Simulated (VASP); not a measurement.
# BaCdCl4 (P4/mmm) in VASP: a series of runs

BaCdCl4 is run at these levels: PBE; tasks: single point.

Program: VASP 6.6.1. These are calculated values, not measurements. Logs are shortened: lines on timing, memory, paths and dates and some standing lists are left out, and cuts for length are marked.

### 1 The cell of the first run

The structure is tetragonal, space group P4/mmm (No. 123). Conventional cell: a = 6.002 Å, b = 6.002 Å, c = 8.456 Å, α = 90.00°, β = 90.00°, γ = 90.00°. Ba (site symmetry 4/mmm) has 6 Cl at 3.00 to 3.12 Å within 4.0 Å. Within 6.1 Å of Cd (site symmetry 4/mmm) lie 16 Cl at 4.39 to 5.19 Å and 8 Ba at 5.99 Å and 4 Cd at 6.00 Å. Within 4.0 Å of Cl (site symmetry mmm) lie 2 Ba at 3.00 Å. Within 2.9 Å of Cl (site symmetry 4mm) lie 1 Cl at 2.22 Å.

The cell was generated, and may not be a known phase.

### 2 Single point, PBE

INCAR

```
PREC = Accurate
ENCUT = 500
EDIFF = 1E-6
ISMEAR = 0
SIGMA = 0.15
LREAL = F
LASPH = T
NELM = 120
ALGO = Normal
ISIF = 2
LWAVE = F
LCHARG = F
GGA = PE
NBANDS = 34
GGA_COMPAT = F
```

KPOINTS

```
regular mesh
0
Gamma
  3 3 2
```

POSCAR

```
BaCdCl4
1.0
    6.0024722903      0.0000000000      0.0000000000
    0.0000000000      6.0024722903      0.0000000000
    0.0000000000      0.0000000000      8.4563215277
Ba Cd Cl
1 1 4
Direct
    0.0000000000      0.0000000000      0.0000000000
    0.5000000000      0.5000000000      0.5000000000
    0.5000000000      0.0000000000      0.0000000000
    0.0000000000      0.5000000000      0.0000000000
    0.0000000000      0.0000000000      0.3688537267
    0.0000000000      0.0000000000      0.6311462733
```

Potentials or basis: VASP PAW PBE potentials, release 64 (Ba_sv, Cd, Cl).

On the command line:

```bash
$ cat potpaw_PBE.64/Ba_sv/POTCAR potpaw_PBE.64/Cd/POTCAR potpaw_PBE.64/Cl/POTCAR > POTCAR
$ mpirun -np 1 vasp_std > vasp.out
```

OUTCAR:

```text
PREC = Accurate
   ENCUT = 500
   EDIFF = 1E-6
   ISMEAR = 0
   LREAL = F
   LASPH = T
   NELM = 120
   ISIF = 2
   GGA = PE

 ion  position               nearest neighbor table
   1  0.000  0.000  0.000-   3 3.00   4 3.00   4 3.00   3 3.00   5 3.12   6 3.12
   2  0.500  0.500  0.500-
   3  0.500  0.000  0.000-   1 3.00   1 3.00
   4  0.000  0.500  0.000-   1 3.00   1 3.00
   5  0.000  0.000  0.369-   6 2.22   1 3.12
   6  0.000  0.000  0.631-   5 2.22   1 3.12

  LATTYP: Found a simple tetragonal cell.
 ALAT       =     6.0024722903
 C/A-ratio  =     1.4088064249

  Lattice vectors:

 A1 = (   6.0024722903,   0.0000000000,   0.0000000000)
 A2 = (   0.0000000000,   6.0024722903,   0.0000000000)
 A3 = (   0.0000000000,   0.0000000000,   8.4563215277)

Analysis of symmetry for initial positions (statically):
=====================================================================
 Subroutine PRICEL returns:
 Original cell was already a primitive cell.

 Routine SETGRP: Setting up the symmetry group for a
 simple tetragonal supercell.

 Subroutine GETGRP returns: Found 16 space group operations
 (whereof 16 operations were pure point group operations)
 out of a pool of 16 trial point group operations.

The static configuration has the point symmetry D_4h.

Analysis of symmetry for dynamics (positions and initial velocities):
=====================================================================
 Subroutine PRICEL returns:
 Original cell was already a primitive cell.

 Routine SETGRP: Setting up the symmetry group for a
 simple tetragonal supercell.

 Subroutine GETGRP returns: Found 16 space group operations
 (whereof 16 operations were pure point group operations)
 out of a pool of 16 trial point group operations.

The dynamic configuration has the point symmetry D_4h.

 Subroutine INISYM returns: Found 16 space group operations
 (whereof 16 operations are pure point group operations),
 and found     1 'primitive' translations

----------------------------------------------------------------------------------------

                                     Primitive cell

  volume of cell :     304.6785

[... 75 lines left out ...]
   ENCUT  =  500.0 eV  36.75 Ry    6.06 a.u.  10.94 10.94 15.42*2*pi/ulx,y,z
   NELM   =    120;   NELMIN=  2; NELMDL= -5     # of ELM steps
   EDIFF  = 0.1E-05   stopping-criterion for ELM
   LREAL  =      F    real-space projection
   EDIFFG = 0.1E-04   stopping-criterion for IOM
   NSW    =      0    number of steps for IOM
   IBRION =     -1    ionic relax: 0-MD 1-quasi-New 2-CG
   NFREE  =      0    steps in history (QN), initial steepest desc. (CG)
   ISIF   =      2    stress and relaxation
   ISYM   =      2    0-nonsym 1-usesym 2-fastsym
   POTIM  = 0.5000    time-step for ionic-motion
   TEBEG  =    0.0;   TEEND  =   0.0 temperature during run
   PSTRESS=    0.0 pullay stress
   NELECT =      50.0000    total number of electrons
   NUPDOWN=      -1.0000    fix difference up-down
   EMIN   =  10.00;   EMAX   =-10.00  energy-range for DOS
   EFERMI =   0.00;   METHOD = LEGACY
   ISMEAR =     0;   SIGMA  =   0.15  broadening in eV -4-tet -1-fermi 0-gaus
   EFERMI_NEDOS =   21; number of points for ismear=-14 and -15
   IALGO  =     38    algorithm
   IMIX   =      4    mixing-type and parameters
     AMIX     =   0.40;   BMIX     =  1.00
     AMIX_MAG =   1.60;   BMIX_MAG =  1.00
  volume/ion in A,a.u.               =      50.78       342.68
  Fermi-wavevector in a.u.,A,eV,Ry     =   0.896295  1.693752 10.930165  0.803344
  Thomas-Fermi vector in A             =   2.018735
   LORBIT       =      0    0 simple, 1 ext, 2 COOP (PROOUT), +10 PAW based schemes
   GGA     = PE    functional components
   LHFCALC =     F    Hartree Fock is set to
   AEXX    =    0.0000 exact exchange contribution
   IVDW    =     0    specifies the selected vdW correction
   LEPSILON=     F    determine dielectric tensor
   LRPA    =     F    only Hartree local field effects (RPA)
 non-spin polarized calculation
 Gauss-broadening in eV      SIGMA  =   0.15
  energy-cutoff  :      500.00
  volume of cell :      304.68
 maximum number of plane-waves:      7790
 NGX is ok and might be reduce to    48

 number of electron      50.0000004 magnetization

 Free energy of the ion-electron system (eV)
  ---------------------------------------------------
  ext. energy  EPLUGINS =         0.00000000
  ---------------------------------------------------
  free energy    TOTEN  =       -15.45972698 eV

  energy without entropy =      -15.34003163  energy(sigma->0) =      -15.39987930

 E-fermi :  -2.5921     XC(G=0):  -6.0344

 val. band max:       -2.5961655662   @ k =   0.3333   0.3333   0.5000
 cond. band min:      -1.9143607583   @ k =   0.3333   0.3333   0.0000
 fundamental gap:      0.6818048079
 Fermi energy:        -2.5920620697

 k-point     1 :       0.0000    0.0000    0.0000
  band No.  band energies     occupation
      1     -28.2634      2.00000
      2     -18.4643      2.00000
      3     -16.1759      2.00000
      4     -14.9716      2.00000
      5     -14.9389      2.00000
      6     -13.4954      2.00000
[... 211 lines left out ...]
     33       4.9428      0.00000
     34       5.1205      0.00000

------------------------ aborting loop because EDIFF is reached ----------------------------------------

  FORCE on cell =-STRESS in cart. coord.  units (eV):
  Direction    XX          YY          ZZ          XY          YZ          ZX
  --------------------------------------------------------------------------------------
  -------------------------------------------------------------------------------------
  Total        0.0788049      0.0788049      0.5459716      0.0000000      0.0000000     -0.0000000
  in kB        0.4144022      0.4144022      2.8710371      0.0000000      0.0000000     -0.0000000
  external PRESSURE =       1.2332805 kB  Pullay stress =       0.0000000 kB

 VOLUME and BASIS-vectors are now :
 -----------------------------------------------------------------------------
  energy-cutoff  :      500.00
  volume of cell :      304.68
      direct lattice vectors                 reciprocal lattice vectors
     6.002472290  0.000000000  0.000000000     0.166598020  0.000000000  0.000000000
     0.000000000  6.002472290  0.000000000     0.000000000  0.166598020  0.000000000
     0.000000000  0.000000000  8.456321528     0.000000000  0.000000000  0.118254728

 POSITION                                       TOTAL-FORCE (eV/Angst)
 -----------------------------------------------------------------------------------
      0.00000      0.00000      0.00000        -0.000000     -0.000000      0.000000
      3.00124      3.00124      4.22816        -0.000000     -0.000000      0.000000
      3.00124      0.00000      0.00000        -0.000000     -0.000000      0.000000
      0.00000      3.00124      0.00000        -0.000000     -0.000000      0.000000
      0.00000      0.00000      3.11915         0.000000      0.000000      0.040984
      0.00000      0.00000      5.33718        -0.000000     -0.000000     -0.040984
 -----------------------------------------------------------------------------------
    total drift:                                0.000000     -0.000000      0.000000

  FREE ENERGIE OF THE ION-ELECTRON SYSTEM (eV)
  ---------------------------------------------------
  free  energy   TOTEN  =       -15.4597269752 eV

  energy  without entropy=      -15.3400316284  energy(sigma->0) =      -15.39987930
```

stdout:

```text
POSCAR found type information on POSCAR BaCdCl
 POSCAR found :  3 types and       6 ions
 scaLAPACK will be used
 LDA part: xc-table for (Slater+PW92), standard interpolation
 POSCAR, INCAR and KPOINTS ok, starting setup
 FFT: planning ... GRIDC
 FFT: planning ... GRID_SOFT
 FFT: planning ... GRID
 WAVECAR not read
 entering main loop
```

It took 1.7 min on 1 thread of Intel Xeon 8481C, shared host; peak memory 0.41 GiB.

What came out:

* Free energy: -15.4597 eV
* Pressure: 0.1 GPa
* Largest force: 0.041 eV/Å
* Band gap on the k mesh: 0.05 eV (least direct gap 0.05 eV)

Forces on the atoms (eV/Å):
```
Ba   0.000  0.000  0.000
Cd   0.000  0.000  0.000
Cl   0.000  0.000  0.000
Cl   0.000  0.000  0.000
Cl   0.000  0.000  0.041
Cl   0.000  0.000 -0.041
```

Caveat: the smearing spreads over this small gap; semilocal functionals underestimate gaps, and a narrow one can read as zero; spin-orbit coupling is left out, which moves the levels of the heavy elements.

### 3 Single point, PBE

This run uses another cell than the first one, of 28.59 Å³/atom.

INCAR

```
ALGO = Normal
EDIFF = 1E-6
ENCUT = 500
GGA = PE
GGA_COMPAT = F
ISIF = 2
ISMEAR = 0
LASPH = T
LCHARG = F
LREAL = F
LWAVE = F
NBANDS = 34
NELM = 120
PREC = Accurate
SIGMA = 0.15
```

KPOINTS

```
k-points
0
Gamma
  2 2 2
```

POSCAR

```
BaCdCl4
1.0
    4.9003049018      0.0000000000      0.0000000000
    0.0000000000      4.9003049018      0.0000000000
    0.0000000000      0.0000000000      7.1445699432
Ba Cd Cl
1 1 4
Direct
    0.0000000000      0.0000000000      0.0000000000
    0.5000000000      0.5000000000      0.5000000000
    0.5000000000      0.0000000000      0.7276186254
    0.0000000000      0.5000000000      0.2723813746
    0.5000000000      0.0000000000      0.2723813746
    0.0000000000      0.5000000000      0.7276186254
```

Potentials or basis: VASP PAW PBE potentials, release 64 (Ba_sv, Cd, Cl).

On the command line:

```bash
$ cat potpaw_PBE.64/Ba_sv/POTCAR potpaw_PBE.64/Cd/POTCAR potpaw_PBE.64/Cl/POTCAR > POTCAR
$ mpirun -np 1 vasp_std > vasp.out
```

It took 34 s on 1 thread of Intel Xeon 8481C, shared host; peak memory 0.26 GiB.

The run converged. Its results:

| Property | Result |
| --- | --- |
| Free energy | -19.8698 eV |
| Pressure | 0.4 GPa |
| Largest force | 0.079 eV/Å |
| Band gap on the k mesh | 1.78 eV (least direct gap 1.93 eV) |

Forces on the atoms (eV/Å):
```
Ba   0.000  0.000  0.000
Cd   0.000  0.000  0.000
Cl   0.000  0.000 -0.079
Cl   0.000  0.000  0.079
Cl   0.000  0.000  0.079
Cl   0.000  0.000 -0.079
```

Stress tensor (GPa, compression positive):
```
0.33 0.00 0.00
0.00 0.33 0.00
0.00 0.00 0.42
```

Levels at points of the mesh, in eV from the valence-band top:
```csv
k point,band 22,band 23,band 24,band 25,band 26,band 27,band 28,band 29
"(0.00, 0.00, 0.00)",-0.41,-0.23,-0.23,-0.14,1.78,5.41,5.84,6.40
"(0.50, 0.00, 0.00)",-0.92,-0.86,-0.56,-0.20,3.27,5.84,5.96,6.33
"(0.50, 0.50, 0.00)",-0.34,-0.10,-0.05,0.00,2.67,6.14,6.82,7.17
"(0.00, 0.00, 0.50)",-0.60,-0.60,-0.13,-0.13,2.26,4.90,6.05,6.43
"(0.50, 0.00, 0.50)",-1.07,-1.03,-0.83,-0.71,3.41,6.36,6.46,7.05
"(0.50, 0.50, 0.50)",-0.21,-0.15,-0.10,-0.06,3.34,5.21,6.62,6.62
```

Caveat: the k points lie up to 0.64 Å⁻¹ apart; spin-orbit coupling is left out, which moves the levels of the heavy elements. A k mesh can miss the band edges.

The gap in the log of VASP goes by the Fermi energy; the results here count the filled bands.